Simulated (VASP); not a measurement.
Yb2Be2SiS2, 7 atoms in the cell. It takes space group I4/mmm (No. 139, tetragonal). The conventional cell has a = 4.043 Å, b = 4.043 Å, c = 18.143 Å, α = 90.00°, β = 90.00°, γ = 90.00°. Yb (site symmetry 4mm) has 5 S at 2.76 to 2.86 Å and 1 Si at 3.11 Å and 4 Be at 3.71 Å within 3.8 Å. Be (site symmetry mmm) has 2 Si at 2.02 Å within 2.7 Å. Within 2.7 Å of Si (site symmetry 4/mmm) lie 4 Be at 2.02 Å. Within 3.6 Å of S (site symmetry 4mm) lie 5 Yb at 2.76 to 2.86 Å. 

| Property | Result |
| --- | --- |
| Program | VASP 6.6.1 |
| Task | single point |
| Functional | PBE |
| Potentials or basis | VASP PAW PBE potentials, release 64 (Yb, Be, Si, S) |
| Cutoff | 520 eV |
| k mesh | 4 × 4 × 4 |
| Occupations | gaussian, width 0.15 eV |
| Spin | collinear spin, ferromagnetic start |
| Starting moments | [1.0, 1.0, 0.0, 0.0, 0.0, 0.0, 0.0] μB |
| Dipole correction | no |
| Further INCAR settings | ALGO = Normal; EDIFF = 1e-06; NBANDS = 47 |

Potentials or basis: VASP PAW PBE potentials, release 64 (Yb, Be, Si, S).

The run is started by

```console
$ cat potpaw_PBE.64/Yb/POTCAR potpaw_PBE.64/Be/POTCAR potpaw_PBE.64/Si/POTCAR potpaw_PBE.64/S/POTCAR > POTCAR
$ mpirun -np 1 vasp_std > vasp.out
```

Hardware: 1 thread of Intel(R) Xeon(R) 6975P-C (Granite Rapids) (shared host).

**Question.** Estimate the wall time of this run.

**Answer.** Wall time 30 min on 1 thread of Intel(R) Xeon(R) 6975P-C (Granite Rapids), with other jobs on the host, peak memory 1.1 GiB. Counts: scf iterations 38, k points 13.
